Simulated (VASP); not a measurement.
Input of a VASP 6.6.1 run:

Contents of INCAR:

```
ALGO = Normal ; EDIFF = 1E-6
ENCUT = 520 ; GGA = CA
ISIF = 2 ; ISMEAR = -1
LASPH = T ; LCHARG = F
LREAL = F ; LWAVE = F
NBANDS = 22 ; NELM = 80
PREC = Accurate ; SIGMA = 0.1
```

KPOINTS

```
k-points
0
Gamma
  11 11 15
```

The input POSCAR:

```
Ni
1.0
    3.7810375928      0.0000000000      0.0000000000
   -1.8905187964      3.2744746080      0.0000000000
    0.0000000000      0.0000000000      2.2722190475
Ni
3
Direct
    1.0000000000      0.0000000000      0.0000000000
    0.3333333333      0.6666666667      0.5000000000
    0.6666666667      0.3333333333      0.5000000000
```

Potentials or basis: VASP PAW LDA potentials, release 64 (Ni).

Run with:

```bash
$ cat potpaw_LDA.64/Ni/POTCAR > POTCAR
$ mpirun -np 1 vasp_std > vasp.out
```

(1) Estimate the band gap on the k mesh.

(2) Predict the pressure.

## Answers

(1) zero (bands 15 and 16 overlap by 0.70 eV).

(2) 24.6 GPa.

Caveat: the cell stands under pressure; the run has no spin polarisation.

Run time: the LDA single point behind this (3 atoms in its input) took 2 min (wall time) on one MPI rank of Intel Xeon 8259CL. The host was shared, so the time is rough.
